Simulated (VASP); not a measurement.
Here is a VASP 6.6.1 calculation.

INCAR

```
SYSTEM = GaN
PREC = Accurate
ENCUT = 520
EDIFF = 1E-6
ISMEAR = -1
SIGMA = 0.02
LREAL = .FALSE.
LASPH = .TRUE.
NELM = 100
ALGO = Normal
ISIF = 2
LWAVE = .FALSE.
LCHARG = .FALSE.
GGA = PE
NBANDS = 26
```

KPOINTS

```
regular mesh
0
G
  12 12 6
  0 0 0
```

The input POSCAR:

```
GaN
1.0
    3.2445959918      0.0000000000      0.0000000000
   -1.6222979959      2.8579155349      0.0000000000
    0.0000000000      0.0000000000      4.7558682203
Ga N
2 2
Direct
    0.3339592170      0.6679184339      0.2500000000
    0.6660407830      0.3320815661      0.7500000000
    0.6649028137      0.3298056275      0.2500000000
    0.3350971863      0.6701943725      0.7500000000
```

Potentials or basis: VASP PAW PBE potentials, release 64 (Ga_d, N).

The run is started by

```bash
$ cat potpaw_PBE.64/Ga_d/POTCAR potpaw_PBE.64/N/POTCAR > POTCAR
$ mpirun -np 1 vasp_std > vasp.out
```

Q: What does it give for the pressure?

A: 10.6 GPa.

Q: What does it give for the band gap on the k mesh?

A: 1.62 eV.

Stress tensor (GPa, compression positive):
```
14.04  0.00  0.00
 0.00 10.55  0.00
 0.00  0.00  7.08
```

Caveat: the cell differs from its parent crystal (uniaxial x strain -1.7%); the stress differs along the axes, from 7 to 14 GPa.

Timing: the PBE single point behind this (4 atoms in its input) took 55 s of wall time on one MPI rank of Intel Xeon 6975P-C (Granite Rapids). The host was shared, so the time is rough.
